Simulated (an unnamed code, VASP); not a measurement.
**ZrSi2 in VASP and in the unnamed code**

Contents of INCAR:

```
SYSTEM = ZrSi2
PREC = Accurate
ENCUT = 520
EDIFF = 1E-7
ISMEAR = -1
SIGMA = 0.05
LREAL = .FALSE.
LASPH = .TRUE.
NELM = 100
ALGO = Normal
ISIF = 2
LWAVE = .FALSE.
LCHARG = .FALSE.
GGA = PE
NBANDS = 29
```

Contents of KPOINTS:

```
regular mesh
0
G
  7 7 7
  0 0 0
```

POSCAR

```
ZrSi2
1.0
    1.8279563895     -7.2679269831      0.0000000000
    1.8279563895      7.2679269831      0.0000000000
    0.0000000000      0.0000000000      3.6223722948
Zr Si
2 4
Direct
    0.1054000000      0.8946000000      0.2500000000
    0.8946000000      0.1054000000      0.7500000000
    0.7504000000      0.2496000000      0.2500000000
    0.2496000000      0.7504000000      0.7500000000
    0.4478000000      0.5522000000      0.2500000000
    0.5522000000      0.4478000000      0.7500000000
```

File input.yaml:

```yaml
crystal:
  lattice:
    - [1.8279563895, -7.2679269831, 0.0]
    - [1.8279563895, 7.2679269831, 0.0]
    - [0.0, 0.0, 3.6223722948]
  atoms:
    - { symbol: Zr, position: [0.1054, 0.8946, 0.25] }
    - { symbol: Zr, position: [0.8946, 0.1054, 0.75] }
    - { symbol: Si, position: [0.7504, 0.2496, 0.25] }
    - { symbol: Si, position: [0.2496, 0.7504, 0.75] }
    - { symbol: Si, position: [0.4478, 0.5522, 0.25] }
    - { symbol: Si, position: [0.5522, 0.4478, 0.75] }
hamiltonian:
  xc: pbe
  pseudopotentials: { kind: paw }
kpoints:
  mp_grid: { grid: [7, 7, 7] }
scf:
  occupations: { method: fermi_dirac, width: 0.05 }
output:
  forces: true
  stress: true
  eigenvalues: true
  write_density: true
  write_potential: true
  elf: true
  volumetric_format: npy
```

Alike in both runs: task single point; functional PBE; k mesh 7 × 7 × 7; occupations fermi-dirac, width 0.05 eV; no spin polarisation.

|  | VASP | unnamed code |
| --- | --- | --- |
| version | VASP 6.6.1 | unnamed code |
| potentials or method | VASP PAW PBE potentials, release 64 (Zr_sv, Si) | unnamed-code PAW |
| plane-wave cutoff (eV) | 520 | 420 |
| valence electrons in the cell | 40 | 40 |

```tsv
	VASP	unnamed code	unnamed code less VASP
gap on the k mesh at the Fermi level (eV)	none	none	-
pressure (GPa)	6.8	6.8	-0.03
traceless stress, the component that is largest in VASP (GPa)	-0.81	-0.84	-0.021
rms of the force components (eV/Å)	0.111	0.115	+0.0041
```

Atom by atom the forces differ by 0.004 eV/Å (rms over components). A gap of «none» marks a metal or a gap that the smearing closes.

Time and hardware:

|  | VASP | unnamed code |
| --- | --- | --- |
| wall time | not given | 4.9 s |
| run on | 1 core | 2 threads |
| processor | Intel Xeon Platinum 8259CL (Skylake/Cascade Lake) | Arm Neoverse V2 |
| launch command | `mpirun -np 1 vasp_std > vasp.out` | `dft run input.yaml --threads 2 --pin off --max-ram 5120MiB --backend cpu --events-out ev --progress --plain --runs-dir out` |

Each time is that of a single run on a host shared with other jobs, which can slow it. A run may also have computed things that aren't shown. The unnamed code was a development build. These times show the scale of the cost.
